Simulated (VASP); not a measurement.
# Te (P6/mmm) in VASP: notebook

The runs below take Te through single point, with revPBE.

Program: VASP 6.6.1. These are calculated values, not measurements. Logs are shortened: lines on timing, memory, paths and dates and some standing lists are left out, and cuts for length are marked.

### Step 1. The cell of the first run

Symmetry: P6/mmm, No. 191, hexagonal system. Conventional cell: a = 5.587 Å, b = 5.587 Å, c = 3.285 Å, α = 90.00°, β = 90.00°, γ = 120.00°. Within 4.3 Å of Te (site symmetry 6/mmm) lie 14 Te at 3.28 to 3.62 Å. Within 4.2 Å of Te (site symmetry -6m2) lie 11 Te at 3.23 to 3.62 Å.

This isn't the form of Te at room conditions, which is trigonal, of chains.

### Step 2. Single point, revPBE

Contents of INCAR:

```
PREC     = Accurate       # precision mode
ENCUT    = 500            # plane-wave cutoff, eV
EDIFF    = 1E-6           # SCF threshold, eV
ISMEAR   = -1             # smearing method
SIGMA    = 0.1            # smearing width, eV
LREAL    = F              # projectors in reciprocal space
LASPH    = T              # aspherical terms in the spheres
NELM     = 120            # most SCF steps
ALGO     = Normal         # electronic algorithm
ISIF     = 2              # what is computed and relaxed
LWAVE    = F              # write WAVECAR
LCHARG   = F              # write CHGCAR
GGA      = RE             # functional
NBANDS   = 16             # bands
GGA_COMPAT= F
```

Contents of KPOINTS:

```
Automatic mesh
0
Gamma
  9 9 13
```

Contents of POSCAR:

```
Te
1.0
    5.5866401676      0.0000000000      0.0000000000
   -2.7933200838      4.8381723069      0.0000000000
    0.0000000000      0.0000000000      3.2848525836
Te
3
Direct
    0.0000000000      0.0000000000      0.0000000000
    0.3333333333      0.6666666667      0.5000000000
    0.6666666667      0.3333333333      0.5000000000
```

Potentials or basis: VASP PAW PBE potentials, release 64 (Te).

The run is started by

```bash
cat potpaw_PBE.64/Te/POTCAR > POTCAR
mpirun -np 1 vasp_std > vasp.out
```

OUTCAR:

```text
PREC = Accurate
   ENCUT = 500
   EDIFF = 1E-6
   ISMEAR = -1
   LREAL = F
   LASPH = T
   NELM = 120
   ISIF = 2
   GGA = RE

 ion  position               nearest neighbor table
   1  0.000  0.000  0.000-   2 3.62   3 3.62   2 3.62   3 3.62   2 3.62   2 3.62   3 3.62   3 3.62
                             3 3.62   3 3.62   2 3.62   2 3.62
   2  0.333  0.667  0.500-   3 3.23   3 3.23   3 3.23   1 3.62   1 3.62   1 3.62   1 3.62   1 3.62
                             1 3.62
   3  0.667  0.333  0.500-   2 3.23   2 3.23   2 3.23   1 3.62   1 3.62   1 3.62   1 3.62   1 3.62
                             1 3.62

  LATTYP: Found a hexagonal cell.
 ALAT       =     5.5866401676
 C/A-ratio  =     0.5879835617

  Lattice vectors:

 A1 = (   5.5866401676,   0.0000000000,   0.0000000000)
 A2 = (  -2.7933200838,   4.8381723069,   0.0000000000)
 A3 = (   0.0000000000,   0.0000000000,   3.2848525836)

Analysis of symmetry for initial positions (statically):
=====================================================================
 Subroutine PRICEL returns:
 Original cell was already a primitive cell.

 Routine SETGRP: Setting up the symmetry group for a
 hexagonal supercell.

 Subroutine GETGRP returns: Found 24 space group operations
 (whereof 24 operations were pure point group operations)
 out of a pool of 24 trial point group operations.

The static configuration has the point symmetry D_6h.

Analysis of symmetry for dynamics (positions and initial velocities):
=====================================================================
 Subroutine PRICEL returns:
 Original cell was already a primitive cell.

 Routine SETGRP: Setting up the symmetry group for a
 hexagonal supercell.

 Subroutine GETGRP returns: Found 24 space group operations
 (whereof 24 operations were pure point group operations)
 out of a pool of 24 trial point group operations.

The dynamic configuration has the point symmetry D_6h.

 Subroutine INISYM returns: Found 24 space group operations
 (whereof 24 operations are pure point group operations),
 and found     1 'primitive' translations

----------------------------------------------------------------------------------------

                                     Primitive cell

  volume of cell :      88.7867

  direct lattice vectors                    reciprocal lattice vectors
     5.586640168  0.000000000  0.000000000     0.178998462  0.103344810  0.000000000
[... 84 lines left out ...]
   LSORBIT =      F    spin-orbit coupling
   LASPH  =      T    aspherical Exc in radial PAW
   ENCUT  =  500.0 eV  36.75 Ry    6.06 a.u.  10.19 10.19  5.99*2*pi/ulx,y,z
   NELM   =    120;   NELMIN=  2; NELMDL= -5     # of ELM steps
   EDIFF  = 0.1E-05   stopping-criterion for ELM
   LREAL  =      F    real-space projection
   EDIFFG = 0.1E-04   stopping-criterion for IOM
   NSW    =      0    number of steps for IOM
   IBRION =     -1    ionic relax: 0-MD 1-quasi-New 2-CG
   NFREE  =      0    steps in history (QN), initial steepest desc. (CG)
   ISIF   =      2    stress and relaxation
   ISYM   =      2    0-nonsym 1-usesym 2-fastsym
   POTIM  = 0.5000    time-step for ionic-motion
   TEBEG  =    0.0;   TEEND  =   0.0 temperature during run
   PSTRESS=    0.0 pullay stress
   NELECT =      18.0000    total number of electrons
   NUPDOWN=      -1.0000    fix difference up-down
   EMIN   =  10.00;   EMAX   =-10.00  energy-range for DOS
   EFERMI =   0.00;   METHOD = LEGACY
   ISMEAR =    -1;   SIGMA  =   0.10  broadening in eV -4-tet -1-fermi 0-gaus
   EFERMI_NEDOS =   21; number of points for ismear=-14 and -15
   IALGO  =     38    algorithm
   IMIX   =      4    mixing-type and parameters
     AMIX     =   0.40;   BMIX     =  1.00
     AMIX_MAG =   1.60;   BMIX_MAG =  1.00
  volume/ion in A,a.u.               =      29.60       199.72
  Fermi-wavevector in a.u.,A,eV,Ry     =   0.961722  1.817392 12.584162  0.924910
  Thomas-Fermi vector in A             =   2.091119
   LORBIT       =      0    0 simple, 1 ext, 2 COOP (PROOUT), +10 PAW based schemes
   GGA     = RE    functional components
   LHFCALC =     F    Hartree Fock is set to
   AEXX    =    0.0000 exact exchange contribution
   IVDW    =     0    specifies the selected vdW correction
   LEPSILON=     F    determine dielectric tensor
   LRPA    =     F    only Hartree local field effects (RPA)
 non-spin polarized calculation
  energy-cutoff  :      500.00
  volume of cell :       88.79
 maximum number of plane-waves:      2274
 NGX is ok and might be reduce to    42

 number of electron      18.0000001 magnetization

 Free energy of the ion-electron system (eV)
  ---------------------------------------------------
  ext. energy  EPLUGINS =         0.00000000
  ---------------------------------------------------
  free energy    TOTEN  =        -7.40993386 eV

  energy without entropy =       -7.32585841  energy(sigma->0) =       -7.36789613

 E-fermi :   7.4517     XC(G=0):  -9.8533

 val. band max:        7.4183634884   @ k =   0.2222  -0.0000   0.0769
 cond. band min:       7.4598024672   @ k =   0.2222   0.2222   0.1538
 fundamental gap:      0.0414389789
 Fermi energy:         7.4516691337

 k-point     1 :       0.0000    0.0000    0.0000
  band No.  band energies     occupation
      1      -6.2355      2.00000
      2      -3.0287      2.00000
      3      -3.0242      2.00000
      4       2.9936      2.00000
      5       2.9936      2.00000
      6       3.4448      2.00000
[... 433 lines left out ...]
      3      -4.2054      2.00000
      4       3.3090      2.00000
      5       3.8472      2.00000
      6       3.8472      2.00000
[... 8 lines left out ...]
     15      13.6303      0.00000
     16      15.2678      0.00000

 [... further k-points ...]
[... 5 lines left out ...]
  --------------------------------------------------------------------------------------
  -------------------------------------------------------------------------------------
  Total        0.3640857      0.3640857     -0.8964661      0.0000000      0.0000000      0.0000000
  in kB        6.5700131      6.5700131    -16.1769466      0.0000000      0.0000000      0.0000000
  external PRESSURE =      -1.0123068 kB  Pullay stress =       0.0000000 kB

 VOLUME and BASIS-vectors are now :
 -----------------------------------------------------------------------------
  energy-cutoff  :      500.00
  volume of cell :       88.79
      direct lattice vectors                 reciprocal lattice vectors
     5.586640168  0.000000000  0.000000000     0.178998462  0.103344810  0.000000000
    -2.793320084  4.838172307  0.000000000     0.000000000  0.206689621  0.000000000
     0.000000000  0.000000000  3.284852584     0.000000000  0.000000000  0.304427664

 POSITION                                       TOTAL-FORCE (eV/Angst)
 -----------------------------------------------------------------------------------
      0.00000      0.00000      0.00000        -0.000000      0.000000     -0.000000
     -0.00000      3.22545      1.64243         0.000000     -0.000000      0.000000
      2.79332      1.61272      1.64243        -0.000000      0.000000     -0.000000
 -----------------------------------------------------------------------------------
    total drift:                               -0.000000      0.000000     -0.000000

  FREE ENERGIE OF THE ION-ELECTRON SYSTEM (eV)
  ---------------------------------------------------
  free  energy   TOTEN  =        -7.4099338574 eV

  energy  without entropy=       -7.3258584071  energy(sigma->0) =       -7.36789613
```

OSZICAR:

```text
N       E                     dE             d eps       ncg     rms          rms(c)
DAV:   1     0.653418505100E+02    0.65342E+02   -0.63819E+03  2688   0.871E+02
DAV:   2    -0.386388930900E+01   -0.69206E+02   -0.66216E+02  3736   0.133E+02
DAV:   3    -0.739456654196E+01   -0.35307E+01   -0.35030E+01  3312   0.322E+01
DAV:   4    -0.743912867985E+01   -0.44562E-01   -0.44556E-01  3680   0.446E+00
DAV:   5    -0.744012863899E+01   -0.99996E-03   -0.99995E-03  3416   0.644E-01    0.108E+01
DAV:   6    -0.740853112090E+01    0.31598E-01   -0.10976E-01  3192   0.155E+00    0.674E+00
DAV:   7    -0.741007848077E+01   -0.15474E-02   -0.42622E-02  3144   0.114E+00    0.148E+00
DAV:   8    -0.741005436548E+01    0.24115E-04   -0.47087E-03  3424   0.397E-01    0.363E-01
DAV:   9    -0.740997675400E+01    0.77611E-04   -0.55600E-04  3344   0.121E-01    0.201E-01
DAV:  10    -0.740993462007E+01    0.42134E-04   -0.18838E-04  3096   0.643E-02    0.123E-01
DAV:  11    -0.740993577603E+01   -0.11560E-05   -0.22656E-05  3056   0.255E-02    0.282E-02
DAV:  12    -0.740993377475E+01    0.20013E-05   -0.14243E-06  2912   0.814E-03    0.321E-03
DAV:  13    -0.740993385740E+01   -0.82643E-07   -0.27702E-07  1800   0.323E-03
   1 F= -.74099339E+01 E0= -.73678961E+01  d E =-.840755E-01
```

stdout:

```text
POSCAR found type information on POSCAR Te
 POSCAR found :  1 types and       3 ions
 scaLAPACK will be used
 -----------------------------------------------------------------------------
|                                                                             |
|                                                                             |
|     You enforced a specific xc type in the INCAR file but a different       |
|     I HOPE YOU KNOW WHAT YOU ARE DOING!                                     |
|                                                                             |
 -----------------------------------------------------------------------------

 LDA part: xc-table for (Slater+PW92), standard interpolation
 POSCAR, INCAR and KPOINTS ok, starting setup
 FFT: planning ... GRIDC
 FFT: planning ... GRID_SOFT
 FFT: planning ... GRID
 WAVECAR not read
 entering main loop
```

It took 80 s on 1 thread of Intel Xeon Platinum 8259CL at 2.50GHz (Skylake/Cascade Lake), shared host; peak memory 0.25 GiB.

What came out:

```
Free energy            : -7.4099 eV
Pressure               : -0.1 GPa
Band gap on the k mesh : zero (bands 9 and 10 overlap by 4.72 eV)
```

Levels at points of the mesh, in eV from the Fermi level:
```
           k point  band 7  band 8  band 9  band 10  band 11  band 12
(0.00, 0.00, 0.00)   -4.01    0.36    2.59     2.59     3.00     3.19
```

Caveat: the PAW data sets were made with another functional, which shifts forces and pressure a little; spin-orbit coupling is left out, which moves the levels of the heavy elements.

### Step 3. Single point, revPBE (26.04 Å³/atom)

This run uses another cell than the first one, of 26.04 Å³/atom.

Contents of INCAR:

```
SYSTEM = Te
ALGO = Normal ; EDIFF = 1E-6
ENCUT = 500 ; GGA = RE
GGA_COMPAT = .FALSE. ; ISIF = 2
ISMEAR = -1 ; LASPH = .TRUE.
LCHARG = .TRUE. ; LELF = .TRUE.
LREAL = .FALSE. ; LVHAR = .TRUE.
LWAVE = .FALSE. ; NBANDS = 16
NELM = 120 ; PREC = Accurate
SIGMA = 0.1
```

Contents of KPOINTS:

```
k-points
0
G
  8 8 11
  0 0 0
```

Contents of POSCAR:

```
Te
1.0
    5.3535877267      0.0000000000      0.0000000000
   -2.6767938633      4.6363429727      0.0000000000
    0.0000000000      0.0000000000      3.1478215794
Te
3
Direct
    0.0000000000      0.0000000000      0.0000000000
    0.3333333333      0.6666666667      0.5000000000
    0.6666666667      0.3333333333      0.5000000000
```

Potentials or basis: VASP PAW PBE potentials, release 64 (Te).

The run is started by

```bash
cat potpaw_PBE.64/Te/POTCAR > POTCAR
mpirun -np 1 vasp_std > vasp.out
```

Run time: 28 s. Hardware: 1 thread of Intel Xeon 8481C, shared host; peak memory 0.21 GiB.

It converged, with:

```yaml
Free_energy: -7.1697 eV
Pressure: 8.1 GPa
Band_gap_on_the_k_mesh: zero (bands 9 and 10 overlap by 5.77 eV)
```

Stress tensor (GPa, compression positive):
```
8.94 0.00 0.00
0.00 8.94 0.00
0.00 0.00 6.51
```

Levels at points of the mesh, in eV from the Fermi level:
| k point | band 5 | band 6 | band 7 | band 8 | band 9 | band 10 | band 11 | band 12 | band 13 | band 14 |
| --- | --- | --- | --- | --- | --- | --- | --- | --- | --- | --- |
| (0.00, 0.00, 0.00) | -5.27 | -4.81 | -4.81 | 0.35 | 3.21 | 3.21 | 3.71 | 3.92 | 5.02 | 9.50 |
| (0.50, 0.00, 0.00) | -2.84 | -2.46 | -0.45 | -0.13 | 0.38 | 1.76 | 1.93 | 3.28 | 5.42 | 6.64 |

Caveat: the cell stands under pressure; the PAW data sets were made with another functional, which shifts forces and pressure a little; spin-orbit coupling is left out, which moves the levels of the heavy elements.

The gap in the log of VASP goes by the Fermi energy; the results here count the filled bands.